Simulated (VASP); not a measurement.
# ScF3 (Pm-3m) in VASP: vibrations by perturbation theory with LDA

Aim: the vibrations by perturbation theory of ScF3 with LDA.

Everything below comes from runs of VASP 6.6.1. Logs are shortened: lines on timing, memory, paths and dates and some standing lists are left out, and cuts for length are marked.

## Step 1: The cell of the first run

The structure is cubic, space group Pm-3m (No. 221). The conventional cell has a = 3.980 Å, b = 3.980 Å, c = 3.980 Å, α = 90.00°, β = 90.00°, γ = 90.00°. Sc (site symmetry m-3m) has 6 F at 1.99 Å within 2.6 Å. F (site symmetry 4/mmm) has 2 Sc at 1.99 Å within 2.6 Å.

## Step 2: Vibrations by perturbation theory, LDA

Input file INCAR:

```
  PREC = Accurate
  ENCUT = 600
  EDIFF = 1E-8
  ISMEAR = 0
  SIGMA = 0.01
  LREAL = F
  LASPH = T
  NELM = 120
  ALGO = Normal
  ISIF = 2
  LWAVE = F
  LCHARG = T
  NBANDS = 24
  IBRION = 8
  NSW = 1
  GGA_COMPAT = F
```

Input file KPOINTS:

```
Automatic mesh
0
Gamma
  2 2 2
```

Input file POSCAR:

```
ScF3
1.0
    3.9800000000      0.0000000000      0.0000000000
    0.0000000000      3.9800000000      0.0000000000
    0.0000000000      0.0000000000      3.9800000000
Sc F
1 3
Direct
    0.0000000000      0.0000000000      0.0000000000
    0.5000000000      0.0000000000      0.0000000000
    0.0000000000      0.5000000000      0.0000000000
    0.0000000000      0.0000000000      0.5000000000
```

Potentials or basis: VASP PAW LDA potentials, release 64 (Sc_sv, F).

Started as:

```sh
$ cat potpaw_LDA.64/Sc_sv/POTCAR potpaw_LDA.64/F/POTCAR > POTCAR
$ mpirun -np 1 vasp_std > vasp.out
```

OUTCAR:

```text
PREC = Accurate
   ENCUT = 600
   EDIFF = 1E-8
   ISMEAR = 0
   LREAL = F
   LASPH = T
   NELM = 120
   ISIF = 2
   IBRION = 8
   NSW = 1

 ion  position               nearest neighbor table
   1  0.000  0.000  0.000-   2 1.99   3 1.99   4 1.99   4 1.99   3 1.99   2 1.99
   2  0.500  0.000  0.000-   1 1.99   1 1.99
   3  0.000  0.500  0.000-   1 1.99   1 1.99
   4  0.000  0.000  0.500-   1 1.99   1 1.99

  LATTYP: Found a simple cubic cell.
 ALAT       =     3.9800000000

  Lattice vectors:

 A1 = (   3.9800000000,   0.0000000000,   0.0000000000)
 A2 = (   0.0000000000,   3.9800000000,   0.0000000000)
 A3 = (   0.0000000000,   0.0000000000,   3.9800000000)

Analysis of symmetry for initial positions (statically):
=====================================================================
 Subroutine PRICEL returns:
 Original cell was already a primitive cell.

 Routine SETGRP: Setting up the symmetry group for a
 simple cubic supercell.

 Subroutine GETGRP returns: Found 48 space group operations
 (whereof 48 operations were pure point group operations)
 out of a pool of 48 trial point group operations.

The static configuration has the point symmetry O_h .

Analysis of symmetry for dynamics (positions and initial velocities):
=====================================================================
 Subroutine PRICEL returns:
 Original cell was already a primitive cell.

 Routine SETGRP: Setting up the symmetry group for a
 simple cubic supercell.

 Subroutine GETGRP returns: Found 48 space group operations
 (whereof 48 operations were pure point group operations)
 out of a pool of 48 trial point group operations.

The dynamic configuration has the point symmetry O_h .

 Subroutine INISYM returns: Found 48 space group operations
 (whereof 48 operations are pure point group operations),
 and found     1 'primitive' translations

----------------------------------------------------------------------------------------

                                     Primitive cell

  volume of cell :      63.0448

  direct lattice vectors                    reciprocal lattice vectors
     3.980000000  0.000000000  0.000000000     0.251256281  0.000000000  0.000000000
     0.000000000  3.980000000  0.000000000     0.000000000  0.251256281  0.000000000
     0.000000000  0.000000000  3.980000000     0.000000000  0.000000000  0.251256281

  length of vectors
     3.980000000  3.980000000  3.980000000     0.251256281  0.251256281  0.251256281

  position of ions in fractional coordinates (direct lattice)
     0.000000000  0.000000000  0.000000000
     0.500000000  0.000000000  0.000000000
     0.000000000  0.500000000  0.000000000
     0.000000000  0.000000000  0.500000000

  ion indices of the primitive-cell ions
   primitive index   ion index
                 1           1
                 2           2
                 3           3
                 4           4

----------------------------------------------------------------------------------------

 KPOINTS: Automatic mesh

Automatic generation of k-mesh.
 Grid dimensions read from file:
 generate k-points for:    2    2    2

 Generating k-lattice:

  Cartesian coordinates                     Fractional coordinates (reciprocal lattice)
     0.125628141  0.000000000  0.000000000     0.500000000  0.000000000  0.000000000
     0.000000000  0.125628141  0.000000000     0.000000000  0.500000000  0.000000000
     0.000000000  0.000000000  0.125628141     0.000000000  0.000000000  0.500000000

  Length of vectors
     0.125628141  0.125628141  0.125628141

  Shift w.r.t. Gamma in fractional coordinates (k-lattice)
     0.000000000  0.000000000  0.000000000

 Subroutine IBZKPT returns following result:
 ===========================================

 Found      4 irreducible k-points:
[... 48 lines left out ...]
  Thomas-Fermi vector in A             =   2.436734
   LORBIT       =      0    0 simple, 1 ext, 2 COOP (PROOUT), +10 PAW based schemes
   GGA     = CA    functional components
   LHFCALC =     F    Hartree Fock is set to
   AEXX    =    0.0000 exact exchange contribution
   IVDW    =     0    specifies the selected vdW correction
   LEPSILON=     F    determine dielectric tensor
   LRPA    =     F    only Hartree local field effects (RPA)
 non-spin polarized calculation
 Gauss-broadening in eV      SIGMA  =   0.01
  energy-cutoff  :      600.00
  volume of cell :       63.04
 maximum number of plane-waves:      2176
 NGX is ok and might be reduce to    32

--------------------------------------- Ionic step        1  -------------------------------------------

 number of electron      32.0000007 magnetization

 Free energy of the ion-electron system (eV)
  ---------------------------------------------------
  ext. energy  EPLUGINS =         0.00000000
  ---------------------------------------------------
  free energy    TOTEN  =       -29.37070738 eV

  energy without entropy =      -29.37070738  energy(sigma->0) =      -29.37070738

 E-fermi :  -3.6646     XC(G=0):  -8.9830

 val. band max:       -3.7107821983   @ k =   0.5000   0.5000   0.5000
 cond. band min:       2.4625741591   @ k =   0.0000   0.0000   0.0000
 fundamental gap:      6.1733563573
 Fermi energy:        -3.6646100855

 k-point     1 :       0.0000    0.0000    0.0000
  band No.  band energies     occupation
      1     -48.9952      2.00000
      2     -28.0485      2.00000
      3     -28.0485      2.00000
      4     -28.0485      2.00000
      5     -23.4206      2.00000
      6     -23.1319      2.00000
[... 97 lines left out ...]
     23      11.3948      0.00000
     24      11.3977      0.00000

------------------------ aborting loop because EDIFF is reached ----------------------------------------

  FORCE on cell =-STRESS in cart. coord.  units (eV):
  Direction    XX          YY          ZZ          XY          YZ          ZX
  --------------------------------------------------------------------------------------
  -------------------------------------------------------------------------------------
  Total        0.4002534      0.4002534      0.4002534      0.0000000      0.0000000      0.0000000
  in kB       10.1717658     10.1717658     10.1717658      0.0000000      0.0000000      0.0000000
  external PRESSURE =      10.1717658 kB  Pullay stress =       0.0000000 kB

 VOLUME and BASIS-vectors are now :
 -----------------------------------------------------------------------------
  energy-cutoff  :      600.00
  volume of cell :       63.04
      direct lattice vectors                 reciprocal lattice vectors
     3.980000000  0.000000000  0.000000000     0.251256281  0.000000000  0.000000000
     0.000000000  3.980000000  0.000000000     0.000000000  0.251256281  0.000000000
     0.000000000  0.000000000  3.980000000     0.000000000  0.000000000  0.251256281

 POSITION                                       TOTAL-FORCE (eV/Angst)
 -----------------------------------------------------------------------------------
      0.00000      0.00000      0.00000         0.000000      0.000000      0.000000
      1.99000      0.00000      0.00000         0.000000      0.000000      0.000000
      0.00000      1.99000      0.00000         0.000000      0.000000      0.000000
      0.00000      0.00000      1.99000         0.000000      0.000000      0.000000
 -----------------------------------------------------------------------------------
    total drift:                                0.000000      0.000000     -0.000000

  FREE ENERGIE OF THE ION-ELECTRON SYSTEM (eV)
  ---------------------------------------------------
  free  energy   TOTEN  =       -29.3707073843 eV

  energy  without entropy=      -29.3707073843  energy(sigma->0) =      -29.37070738

[... ionic steps 2 to 3 ...]

--------------------------------------- Ionic step        4  -------------------------------------------

------------------------ aborting loop because EDIFF is reached ----------------------------------------

[... ionic steps 5 to 6 ...]

--------------------------------------- Ionic step        7  -------------------------------------------

------------------------ aborting loop because EDIFF is reached ----------------------------------------

--------------------------------------- Ionic step        8  -------------------------------------------

 Free energy of the ion-electron system (eV)
  ---------------------------------------------------
  ---------------------------------------------------
  free energy    TOTEN  =        -0.52909172 eV

  energy without entropy =       -0.52909172

------------------------ aborting loop because EDIFF is reached ----------------------------------------

 INTERNAL STRAIN TENSOR  FOR ION    2  DIRECTION 2   (eV/Angst):
 -----------------------------------------------------------------------------
    -0.00005  0.00000  0.00000
     0.00000 -0.00006  0.00000
     0.00000  0.00000 -0.00004

 INTERNAL STRAIN TENSOR FOR ION    4 for displacements in x,y,z  (eV/Angst):
          X           Y           Z          XY          YZ          ZX
  --------------------------------------------------------------------------------
  x     0.00000     0.00000     0.00000     0.00000     0.00000     0.00000
  y     0.00000     0.00000     0.00000     0.00000     0.00000     0.00000
  z     0.00000     0.00000     0.00000     0.00000     0.00000     0.00000

 SECOND DERIVATIVES (NOT SYMMETRIZED)
 ------------------------------------
               1X          1Y          1Z          2X          2Y          2Z          3X          3Y          3Z          4X          4Y          4Z
  1X    -6.510835    0.000000   -0.000000    9.256760    0.000000   -0.000000   -1.372963   -0.000000   -0.000000   -1.372963   -0.000000   -0.000000
  1Y     0.000000   -6.510835    0.000000   -0.000000   -1.372963    0.000000   -0.000000    9.256760    0.000000   -0.000000   -1.372963    0.000000
  1Z     0.000000    0.000000   -6.510835   -0.000000   -0.000000   -1.372963   -0.000000   -0.000000   -1.372963   -0.000000   -0.000000    9.256760
  2X     9.267116   -0.000000    0.000000  -12.972191    0.000000    0.000000    1.852537    0.000000    0.000000    1.852537   -0.000000    0.000000
  2Y     0.000000   -1.368615    0.000000    0.000000   -0.082304    0.000000    0.000000    1.858966    0.000000    0.000000   -0.408047    0.000000
  2Z     0.000000    0.000000   -1.368615    0.000000    0.000000   -0.082304    0.000000    0.000000   -0.408047    0.000000    0.000000    1.858966
  3X    -1.368615    0.000000    0.000000    1.858966    0.000000    0.000000   -0.082304    0.000000    0.000000   -0.408047    0.000000    0.000000
  3Y    -0.000000    9.267116    0.000000    0.000000    1.852537   -0.000000    0.000000  -12.972191   -0.000000   -0.000000    1.852537    0.000000
  3Z     0.000000    0.000000   -1.368615    0.000000    0.000000   -0.408047    0.000000    0.000000   -0.082304    0.000000    0.000000    1.858966
  4X    -1.368615    0.000000    0.000000    1.858966    0.000000    0.000000   -0.408047    0.000000    0.000000   -0.082304    0.000000    0.000000
  4Y     0.000000   -1.368615    0.000000    0.000000   -0.408047    0.000000    0.000000    1.858966    0.000000    0.000000   -0.082304    0.000000
  4Z     0.000000    0.000000    9.267116    0.000000   -0.000000    1.852537   -0.000000    0.000000    1.852537    0.000000    0.000000  -12.972191

 Eigenvectors and eigenvalues of the dynamical matrix
 ----------------------------------------------------

   1 f  =   14.478636 THz    90.971956 2PiTHz  482.955328 cm-1    59.878802 meV
             X         Y         Z           dx          dy          dz
      0.000000  0.000000  0.000000    -0.413523   -0.000007    0.000000
      1.990000  0.000000  0.000000     0.892293   -0.000002   -0.000000
      0.000000  1.990000  0.000000    -0.128085    0.000016    0.000000
      0.000000  0.000000  1.990000    -0.128085   -0.000002    0.000000
[... 71 lines left out ...]
  12 f/i=    2.047076 THz    12.862161 2PiTHz   68.283121 cm-1     8.466024 meV
             X         Y         Z           dx          dy          dz
      0.000000  0.000000  0.000000     0.000000   -0.000000   -0.000000
      1.990000  0.000000  0.000000     0.000000   -0.001308    0.103898
      0.000000  1.990000  0.000000    -0.699431   -0.000000   -0.103898
      0.000000  0.000000  1.990000     0.699431    0.001308    0.000000

--------------------------------------------------------------------------------------------------------

 ELASTIC MODULI CONTR FROM IONIC RELAXATION (kBar)
 Direction    XX          YY          ZZ          XY          YZ          ZX
 --------------------------------------------------------------------------------
 XX           0.0000      0.0000      0.0000      0.0000      0.0000      0.0000
 YY           0.0000      0.0000      0.0000      0.0000      0.0000      0.0000
 ZZ           0.0000      0.0000      0.0000      0.0000      0.0000      0.0000
 XY           0.0000      0.0000      0.0000      0.0000      0.0000      0.0000
 YZ           0.0000      0.0000      0.0000      0.0000      0.0000      0.0000
 ZX           0.0000      0.0000      0.0000      0.0000      0.0000      0.0000
 --------------------------------------------------------------------------------
```

Run time: 85 s. Hardware: 1 thread of Intel Xeon 8481C, shared host; peak memory 0.2 GiB.

Results:

| Quantity | Value |
| --- | --- |
| Highest phonon frequency at Γ, LO-TO splitting left out | 483 cm⁻¹ |
| Most unstable mode | 68i cm⁻¹ |

Phonon frequencies in cm⁻¹ (negative: imaginary):
```
              q point                                frequencies
(0.000, 0.000, 0.000)  -68 -68 -68 -34 -34 -34 2 2 2 483 483 483
```

Caveat: the k points lie up to 0.79 Å⁻¹ apart; the cell stands under pressure or tension, which shifts response properties; some modes are imaginary.
